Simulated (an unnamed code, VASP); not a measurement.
One calculation of CdTe2Pb3, two programs

```
Cd Te Pb
1.0
     6.19258    0.00000    0.00000
    -3.09629    5.36293    0.00000
     0.00000    0.00000    5.37518
Cd Te Pb
1 2 3
Direct
  0.00000 0.00000 0.50000
  0.33333 0.66667 0.00000
  0.66667 0.33333 0.00000
  0.40281 0.00000 0.50000
  0.00000 0.40281 0.50000
  0.59719 0.59719 0.50000
```

Alike in both runs: task relaxation of cell and atoms; functional PBE; k mesh 3 × 3 × 3; occupations gaussian, width 0.2 eV; no spin polarisation.

|  | VASP | unnamed code |
| --- | --- | --- |
| version | VASP 6.6.1 | unnamed code |
| potentials or method | VASP PAW PBE potentials, release 64 (Cd, Te, Pb_d), cutoff 600 eV | scalar-relativistic, plane waves, PAW |
| valence electrons in the cell | 66 | 94 |

The unnamed code gave:

* gap on the k mesh at the Fermi level, each at its own relaxed structure (eV): none
* relaxed volume (Å³/atom): 37.69
* relaxed length of the cell vector where the two differ most in proportion (Å): 7.477

Problem. What did VASP give for the same quantities?

Solution. gap on the k mesh at the Fermi level, each at its own relaxed structure (eV): none; relaxed volume (Å³/atom): 38.49; relaxed length of the cell vector where the two differ most in proportion (Å): 7.591.

A gap of «none» marks a metal or a gap that the smearing closes. VASP's potentials hold 66 valence electrons a cell and the unnamed code's 94, so a difference there can come from the potentials and not from the codes.

The k mesh is coarse, so the values compare programs but aren't converged. Spin-orbit coupling is off throughout. Noted on VASP's run: the volume moved by over 15 %.

Cost of the runs:

- unnamed code: 80 s of wall time on 1 thread of an Arm Neoverse V1, started by `dft run input.yaml --threads 1 --pin off --max-ram 2560MiB --backend cpu --events-out ev --progress --plain --runs-dir out`.

Each run was timed once on a shared host, so it is rough. The unnamed code's time covers its whole relaxation, of 10 steps. The unnamed code was a development build.
